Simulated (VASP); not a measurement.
# Hf (P6_3/mmc) in VASP: single point with PBEsol+D3(BJ)

Aim: the single point of Hf with PBEsol+D3(BJ).

Program: VASP 6.6.1. These are calculated values, not measurements. Logs are shortened: lines on timing, memory, paths and dates and some standing lists are left out, and cuts for length are marked.

**1. The cell of the first run**

It takes space group P6_3/mmc (No. 194, hexagonal). Conventional cell: a = 3.122 Å, b = 3.122 Å, c = 4.941 Å, α = 90.00°, β = 90.00°, γ = 120.00°. Hf (site symmetry -6m2) has 12 Hf at 3.06 to 3.12 Å within 4.0 Å.

**2. Single point, PBEsol+D3(BJ)**

INCAR

```
SYSTEM = Hf
PREC = Accurate ; ENCUT = 500
EDIFF = 1E-6 ; ISMEAR = 0
SIGMA = 0.1 ; LREAL = .False.
LASPH = .True. ; NELM = 120
ALGO = Normal ; ISIF = 2
LWAVE = .False. ; LCHARG = .True.
GGA = PS ; IVDW = 12
LELF = .True. ; LVHAR = .True.
NBANDS = 17 ; GGA_COMPAT = .False.
```

KPOINTS

```
Automatic mesh
0
Gamma
  15 15 8
  0 0 0
```

POSCAR

```
Hf
1.0
    3.1222607574      0.0000000000      0.0000000000
   -1.5611303787      2.7039571331      0.0000000000
    0.0000000000      0.0000000000      4.9413851889
Hf
2
Direct
    0.3333333333      0.6666666667      0.2500000000
    0.6666666667      0.3333333333      0.7500000000
```

Potentials or basis: VASP PAW PBE potentials, release 64 (Hf_pv).

Started as:

```
> cat potpaw_PBE.64/Hf_pv/POTCAR > POTCAR
> mpirun -np 1 vasp_std > vasp.out
```

OUTCAR:

```text
SYSTEM = Hf
   PREC = Accurate
   ENCUT = 500
   EDIFF = 1E-6
   ISMEAR = 0
   LREAL = .False.
   LASPH = .True.
   NELM = 120
   ISIF = 2
   GGA = PS
   IVDW = 12
 IVDW          = 12

 ion  position               nearest neighbor table
   1  0.333  0.667  0.250-   2 3.06   2 3.06   2 3.06   2 3.06   2 3.06   2 3.06
   2  0.667  0.333  0.750-   1 3.06   1 3.06   1 3.06   1 3.06   1 3.06   1 3.06

  LATTYP: Found a hexagonal cell.
 ALAT       =     3.1222607574
 C/A-ratio  =     1.5826305273

  Lattice vectors:

 A1 = (   3.1222607574,   0.0000000000,   0.0000000000)
 A2 = (  -1.5611303787,   2.7039571331,   0.0000000000)
 A3 = (   0.0000000000,   0.0000000000,   4.9413851889)

Analysis of symmetry for initial positions (statically):
=====================================================================
 Subroutine PRICEL returns:
 Original cell was already a primitive cell.

 Routine SETGRP: Setting up the symmetry group for a
 hexagonal supercell.

 Subroutine GETGRP returns: Found 24 space group operations
 (whereof 12 operations were pure point group operations)
 out of a pool of 24 trial point group operations.

The static configuration has the point symmetry D_3d.
 The point group associated with its full space group is D_6h.

Analysis of symmetry for dynamics (positions and initial velocities):
=====================================================================
 Subroutine PRICEL returns:
 Original cell was already a primitive cell.

 Routine SETGRP: Setting up the symmetry group for a
 hexagonal supercell.

 Subroutine GETGRP returns: Found 24 space group operations
 (whereof 12 operations were pure point group operations)
 out of a pool of 24 trial point group operations.

The dynamic configuration has the point symmetry D_3d.
 The point group associated with its full space group is D_6h.

 Subroutine INISYM returns: Found 24 space group operations
 (whereof 12 operations are pure point group operations),
 and found     1 'primitive' translations

----------------------------------------------------------------------------------------

                                     Primitive cell

  volume of cell :      41.7174

  direct lattice vectors                    reciprocal lattice vectors
     3.122260757  0.000000000  0.000000000     0.320280745  0.184914174  0.000000000
    -1.561130379  2.703957133  0.000000000     0.000000000  0.369828348  0.000000000
     0.000000000  0.000000000  4.941385189     0.000000000  0.000000000  0.202372404

  length of vectors
     3.122260757  3.122260757  4.941385189     0.369828348  0.369828348  0.202372404

  position of ions in fractional coordinates (direct lattice)
     0.333333333  0.666666667  0.250000000
     0.666666667  0.333333333  0.750000000

  ion indices of the primitive-cell ions
   primitive index   ion index
                 1           1
                 2           2

----------------------------------------------------------------------------------------

 KPOINTS: Automatic mesh

Automatic generation of k-mesh.
 Grid dimensions read from file:
 generate k-points for:   15   15    8

 Generating k-lattice:

  Cartesian coordinates                     Fractional coordinates (reciprocal lattice)
     0.021352050  0.012327612  0.000000000     0.066666667 -0.000000000  0.000000000
     0.000000000  0.024655223  0.000000000     0.000000000  0.066666667  0.000000000
     0.000000000  0.000000000  0.025296551     0.000000000  0.000000000  0.125000000

  Length of vectors
     0.024655223  0.024655223  0.025296551

  Shift w.r.t. Gamma in fractional coordinates (k-lattice)
     0.000000000  0.000000000  0.000000000

 Subroutine IBZKPT returns following result:
 ===========================================

 Found    135 irreducible k-points:

 Following reciprocal coordinates:
            Coordinates               Weight
  0.000000  0.000000  0.000000      1.000000
  0.066667 -0.000000  0.000000      6.000000
  0.133333 -0.000000  0.000000      6.000000
  0.200000 -0.000000  0.000000      6.000000
  0.266667 -0.000000  0.000000      6.000000
  0.333333  0.000000  0.000000      6.000000
[... 16 lines left out ...]
  0.333333  0.200000  0.000000     12.000000
  0.400000  0.200000  0.000000      6.000000
 [... further k-points ...]
   k-points           NKPTS =    135   k-points in BZ     NKDIM =    135   number of bands    NBANDS=     17
   number of dos      NEDOS =    301   number of ions     NIONS =      2
   total plane-waves  NPLWV =  20736
   dimension x,y,z NGX =    24 NGY =   24 NGZ =   36
   dimension x,y,z NGXF=    48 NGYF=   48 NGZF=   72
   ions per type =               2
   NGX,Y,Z   is equivalent  to a cutoff of  12.78, 12.78, 12.11 a.u.
   NGXF,Y,Z  is equivalent  to a cutoff of  25.56, 25.56, 24.22 a.u.
 SYSTEM =  Hf
   PREC   = accura    normal or accurate (medium, high low for compatibility)
   ISTART =      0    job   : 0-new  1-cont  2-samecut
   ICHARG =      2    charge: 1-file 2-atom 10-const
   ISPIN  =      1    spin polarized calculation?
   LNONCOLLINEAR =      F non collinear calculations
   LSORBIT =      F    spin-orbit coupling
   LASPH  =      T    aspherical Exc in radial PAW
   ENCUT  =  500.0 eV  36.75 Ry    6.06 a.u.   5.69  5.69  9.01*2*pi/ulx,y,z
   NELM   =    120;   NELMIN=  2; NELMDL= -5     # of ELM steps
   EDIFF  = 0.1E-05   stopping-criterion for ELM
   LREAL  =      F    real-space projection
   EDIFFG = 0.1E-04   stopping-criterion for IOM
   NSW    =      0    number of steps for IOM
   IBRION =     -1    ionic relax: 0-MD 1-quasi-New 2-CG
   NFREE  =      0    steps in history (QN), initial steepest desc. (CG)
   ISIF   =      2    stress and relaxation
   ISYM   =      2    0-nonsym 1-usesym 2-fastsym
   POTIM  = 0.5000    time-step for ionic-motion
   TEBEG  =    0.0;   TEEND  =   0.0 temperature during run
   PSTRESS=    0.0 pullay stress
   NELECT =      20.0000    total number of electrons
   NUPDOWN=      -1.0000    fix difference up-down
   EMIN   =  10.00;   EMAX   =-10.00  energy-range for DOS
   EFERMI =   0.00;   METHOD = LEGACY
   ISMEAR =     0;   SIGMA  =   0.10  broadening in eV -4-tet -1-fermi 0-gaus
   EFERMI_NEDOS =   21; number of points for ismear=-14 and -15
   IALGO  =     38    algorithm
   IMIX   =      4    mixing-type and parameters
     AMIX     =   0.40;   BMIX     =  1.00
     AMIX_MAG =   1.60;   BMIX_MAG =  1.00
  volume/ion in A,a.u.               =      20.86       140.76
  Fermi-wavevector in a.u.,A,eV,Ry     =   1.281285  2.421277 22.336551  1.641690
  Thomas-Fermi vector in A             =   2.413663
   LORBIT       =      0    0 simple, 1 ext, 2 COOP (PROOUT), +10 PAW based schemes
   GGA     = PS    functional components
   LHFCALC =     F    Hartree Fock is set to
   AEXX    =    0.0000 exact exchange contribution
   IVDW    =    12    specifies the selected vdW correction
   LEPSILON=     F    determine dielectric tensor
   LRPA    =     F    only Hartree local field effects (RPA)
 non-spin polarized calculation
 Gauss-broadening in eV      SIGMA  =   0.10
  energy-cutoff  :      500.00
  volume of cell :       41.72
 maximum number of plane-waves:      1087
 NGX is ok and might be reduce to    24

 number of electron      19.9999996 magnetization

 Free energy of the ion-electron system (eV)
  ---------------------------------------------------
  ext. energy  EPLUGINS =         0.00000000
  ---------------------------------------------------
  free energy    TOTEN  =       -20.99386293 eV

  energy without entropy =      -20.98651441  energy(sigma->0) =      -20.99018867

 E-fermi :   5.2603     XC(G=0): -11.7157

 val. band max:        5.2443634340   @ k =   0.0667  -0.0000   0.5000
 cond. band min:       5.2740555843   @ k =   0.2667   0.2000   0.3750
 fundamental gap:      0.0296921503
 Fermi energy:         5.2602653751

 k-point     1 :       0.0000    0.0000    0.0000
  band No.  band energies     occupation
      1     -25.7476      2.00000
      2     -24.8042      2.00000
      3     -24.8042      2.00000
      4     -24.6473      2.00000
      5     -24.6443      2.00000
      6     -24.6443      2.00000
[... 9 lines left out ...]
     16       8.0192      0.00000
     17      10.9613      0.00000

 k-point     2 :       0.0667   -0.0000    0.0000
  band No.  band energies     occupation
      1     -25.7330      2.00000
      2     -24.8361      2.00000
      3     -24.8149      2.00000
      4     -24.6781      2.00000
      5     -24.6540      2.00000
      6     -24.6484      2.00000
[... 9 lines left out ...]
     16       7.8750      0.00000
     17      11.0829      0.00000

 k-point     3 :       0.1333   -0.0000    0.0000
  band No.  band energies     occupation
      1     -25.6904      2.00000
      2     -24.9261      2.00000
      3     -24.8443      2.00000
      4     -24.7716      2.00000
      5     -24.6740      2.00000
      6     -24.6606      2.00000
[... 9 lines left out ...]
     16       7.8537      0.00000
     17      11.3638      0.00000

 k-point     4 :       0.2000   -0.0000    0.0000
  band No.  band energies     occupation
      1     -25.6235      2.00000
      2     -25.0587      2.00000
      3     -24.9045      2.00000
      4     -24.8860      2.00000
      5     -24.7076      2.00000
      6     -24.6798      2.00000
[... 9 lines left out ...]
     16       8.4792      0.00000
     17      11.6696      0.00000
[... 343 lines left out ...]
      1     -25.3729      2.00000
      2     -25.3293      2.00000
      3     -25.2838      2.00000
      4     -25.0522      2.00000
      5     -24.8897      2.00000
      6     -24.8765      2.00000
[... 9 lines left out ...]
     16      11.6741      0.00000
     17      12.0872      0.00000

 k-point    23 :       0.3333    0.2000    0.0000
  band No.  band energies     occupation
      1     -25.4377      2.00000
      2     -25.2852      2.00000
      3     -25.2472      2.00000
      4     -25.1234      2.00000
      5     -24.9530      2.00000
      6     -24.9105      2.00000
[... 9 lines left out ...]
     16      11.6546      0.00000
     17      12.7066      0.00000

 k-point    24 :       0.4000    0.2000    0.0000
  band No.  band energies     occupation
      1     -25.4603      2.00000
      2     -25.2772      2.00000
      3     -25.2073      2.00000
      4     -25.1576      2.00000
      5     -24.9863      2.00000
      6     -24.9221      2.00000
[... 9 lines left out ...]
     16      11.6467      0.00000
     17      12.2130      0.00000

 [... further k-points ...]

------------------------ aborting loop because EDIFF is reached ----------------------------------------

 Edisp (eV)   -1.10009

 E8    (eV) :    -0.8307

  FORCE on cell =-STRESS in cart. coord.  units (eV):
  Direction    XX          YY          ZZ          XY          YZ          ZX
  --------------------------------------------------------------------------------------
  -------------------------------------------------------------------------------------
  Total      -0.08203    -0.08203    -0.11576     0.00000     0.00000     0.00000
  in kB      -3.15033    -3.15033    -4.44577     0.00000     0.00000     0.00000
  external pressure =       -3.58 kB  Pullay stress =        0.00 kB

 VOLUME and BASIS-vectors are now :
 -----------------------------------------------------------------------------
  energy-cutoff  :      500.00
  volume of cell :       41.72
      direct lattice vectors                 reciprocal lattice vectors
     3.122260757  0.000000000  0.000000000     0.320280745  0.184914174  0.000000000
    -1.561130379  2.703957133  0.000000000     0.000000000  0.369828348  0.000000000
     0.000000000  0.000000000  4.941385189     0.000000000  0.000000000  0.202372404

 POSITION                                       TOTAL-FORCE (eV/Angst)
 -----------------------------------------------------------------------------------
     -0.00000      1.80264      1.23535        -0.000000      0.000000      0.000000
      1.56113      0.90132      3.70604         0.000000     -0.000000      0.000000
 -----------------------------------------------------------------------------------
    total drift:                               -0.000000      0.000000     -0.000000

  FREE ENERGIE OF THE ION-ELECTRON SYSTEM (eV)
  ---------------------------------------------------
  free  energy   TOTEN  =       -22.0939496569 eV

  energy  without entropy=      -22.0866011327  energy(sigma->0) =      -22.09027539
```

It took 30 s on 1 thread of Intel Xeon Platinum 8375C at 2.90GHz (Ice Lake), shared host; peak memory 0.21 GiB.

Results:

```
Free energy                : -22.0939 eV
Pressure                   : -0.4 GPa
Band gap on the k mesh     : zero (bands 10 and 11 overlap by 1.61 eV)
Dispersion energy per atom : -0.550 eV
```

Levels at points of the mesh, in eV from the Fermi level:
| k point | band 7 | band 8 | band 9 | band 10 | band 11 | band 12 | band 13 | band 14 |
| --- | --- | --- | --- | --- | --- | --- | --- | --- |
| (0.00, 0.00, 0.00) | -7.63 | -3.95 | 0.93 | 1.17 | 1.17 | 1.47 | 2.07 | 2.07 |
| (0.00, 0.00, 0.50) | -5.52 | -5.52 | 0.12 | 0.12 | 1.05 | 1.05 | 1.05 | 1.05 |

Caveat: the PAW data sets were made with another functional, which shifts forces and pressure a little; spin-orbit coupling is left out, which moves the levels of the heavy elements.

The gap in the log of VASP goes by the Fermi energy; the results here count the filled bands.